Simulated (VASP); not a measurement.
Crystal: Al2O3.

```
Al O
1.0
     2.88432    0.00000    0.00000
    -1.44216    2.49790    0.00000
     0.00000    0.00000    9.33675
Al O
2 3
Direct
  0.00000 0.00000 0.85001
  0.00000 0.00000 0.14999
  0.33333 0.66667 0.77768
  0.66667 0.33333 0.00000
  0.33333 0.66667 0.22232
```

```yaml
Program: VASP 6.6.1
Task: relaxation of cell and atoms
Functional: BLYP
Dispersion: D4
Potentials_or_basis: VASP PAW PBE potentials, release 64 (Al, O)
Cutoff: 800 eV
k_mesh: 11 × 11 × 3
Occupations: fermi-dirac, width 0.05 eV
Spin: no spin polarisation
```

At the start: pressure -1.6 GPa; volume 13.45 Å³/atom.

Problem. Where does the relaxation end?

Solution. Over 40 steps the energy falls by 35.9 meV/atom and the volume is 10.12 Å³/atom (-24.8 %); space group P-6m2 (No. 187, to 0.1 Å) before and after.

The path:
| step | energy change (eV) | largest force (eV/Å) | pressure (GPa) | volume (Å³) |
| --- | --- | --- | --- | --- |
| 1 | 0.0000 | 0.1715 | -1.62 | 67.27 |
| 2 | 0.0021 | 0.3014 | 1.81 | 65.95 |
| 3 | -0.0039 | 0.0533 | -0.12 | 66.67 |
| 4 | -0.0045 | 0.0682 | 0.02 | 66.49 |
| 5 | -0.0045 | 0.0553 | 0.00 | 66.51 |
| 6 | -0.0048 | 0.0433 | -0.03 | 66.46 |
| 7 | -0.0056 | 0.0885 | -0.12 | 66.33 |
| 8 | -0.0057 | 0.1786 | -0.30 | 66.05 |
| 9 | -0.0058 | 0.1352 | -0.21 | 66.18 |
| 10 | -0.0059 | 0.1347 | -0.22 | 66.16 |
| 11 | -0.0063 | 0.1332 | -0.24 | 66.10 |
| 12 | -0.0069 | 0.1309 | -0.27 | 65.98 |
| 13 | -0.0083 | 0.1265 | -0.34 | 65.73 |
| 14 | -0.0110 | 0.1192 | -0.46 | 65.25 |
| 15 | -0.0166 | 0.1075 | -0.70 | 64.26 |
| 16 | -0.0287 | 0.1168 | -1.10 | 62.29 |
| 17 | -0.0570 | 0.3543 | -1.56 | 58.31 |
| 18 | -0.0188 | 1.0550 | 0.58 | 50.19 |
| 19 | -0.0520 | 0.8506 | -0.19 | 53.48 |
| 20 | -0.0347 | 1.0187 | 0.38 | 51.35 |
| 21 | -0.0255 | 1.0530 | 0.58 | 50.86 |
| 22 | -0.0178 | 1.0745 | 0.73 | 50.55 |
| 23 | -0.1287 | 0.5678 | 1.32 | 50.67 |
| 24 | -0.1538 | 0.6778 | 2.01 | 50.74 |
| 25 | -0.1763 | 0.1628 | -0.51 | 51.18 |
| 26 | -0.1772 | 0.0526 | -1.09 | 51.28 |
| 27 | -0.1784 | 0.0303 | -0.40 | 51.07 |
| 28 | -0.1786 | 0.0248 | 0.00 | 50.95 |
| 29 | -0.1786 | 0.0262 | -0.05 | 50.97 |
| 30 | -0.1787 | 0.0232 | -0.05 | 50.95 |
| 31 | -0.1789 | 0.0409 | -0.05 | 50.89 |
| 32 | -0.1791 | 0.0756 | -0.06 | 50.77 |
| 33 | -0.1792 | 0.0680 | -0.04 | 50.76 |
| 34 | -0.1793 | 0.0453 | 0.02 | 50.72 |
| 35 | -0.1795 | 0.0343 | 0.14 | 50.64 |
| 36 | -0.1795 | 0.0411 | 0.18 | 50.61 |
| 37 | -0.1795 | 0.0302 | 0.10 | 50.61 |
| 38 | -0.1796 | 0.0225 | 0.05 | 50.61 |
| 39 | -0.1796 | 0.0122 | -0.06 | 50.60 |
| 40 | -0.1796 | 0.0047 | -0.04 | 50.59 |

Final structure:
```xyz
5
Lattice="2.8731 0.0000 0.0000 -1.4366 2.4882 0.0000 0.0000 0.0000 7.0772" Properties=species:S:1:pos:R:3 pbc="T T T"
Al    0.0000    0.0000    5.6826
Al    0.0000    0.0000    1.3947
O     0.0000    1.6588    5.0162
O     1.4366    0.8294    0.0000
O     0.0000    1.6588    2.0610
```

Caveat: the volume moved by over 15 % at a fixed basis, so the end points are rough; the PAW data sets were made with another functional, which shifts forces and pressure a little.

The BLYP+D4 cell relaxation behind this (5 atoms in its input) took 77 min (wall time) on 4 MPI ranks of AMD EPYC 7R43 (Zen 3). Command: `mpirun -np 4 vasp_std > vasp.out`. The host was shared with other jobs.
